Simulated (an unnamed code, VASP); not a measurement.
# AlN in VASP and in the unnamed code

```
Al N
1.0
    -1.65675    2.86957    0.00000
     0.00000    0.00000    4.18746
     4.97025    2.86957    0.00000
Al N
4 4
Direct
  0.55194 0.75000 0.15863
  0.00000 0.75000 0.66667
  0.00000 0.25000 0.33333
  0.50000 0.25000 0.83333
  0.50000 0.25000 0.16667
  0.00000 0.25000 0.66667
  0.00000 0.75000 0.33333
  0.50000 0.75000 0.83333
```

Alike in both runs: task single point; functional PBE; k mesh 8 × 6 × 4; occupations gaussian, width 0.05 eV; no spin polarisation.

|  | VASP | unnamed code |
| --- | --- | --- |
| version | VASP 6.6.1 | unnamed code |
| potentials or method | VASP PAW PBE potentials, release 64 (Al, N) | scalar-relativistic, plane waves, PAW |
| plane-wave cutoff (eV) | 520 | 420 |
| valence electrons in the cell | 32 | 32 |

VASP gave:

- gap on the k mesh at the Fermi level (eV): 3.22
- least direct gap on the mesh (eV): 3.22
- pressure (GPa): 0.9
- traceless stress, the component that is largest in VASP (GPa): 3.38
- rms of the force components (eV/Å): 0.679

Q: What did the unnamed code give for the same quantities?

A: gap on the k mesh at the Fermi level (eV): 3.21; least direct gap on the mesh (eV): 3.21; pressure (GPa): 1.1; traceless stress, the component that is largest in VASP (GPa): 3.43; rms of the force components (eV/Å): 0.676.

Atom by atom the forces differ by 0.002 eV/Å (rms over components).

How long it took:

- unnamed code: 11 s of wall time on 2 threads of an Arm Neoverse N1, started by `dft run input.yaml --threads 2 --pin off --max-ram 4096MiB --backend cpu --events-out ev --progress --plain --runs-dir out`.

Each time is that of a single run on a shared host, so it is rough. A time includes anything else that the run computed. The unnamed code was a development build. These times show the scale of the cost.
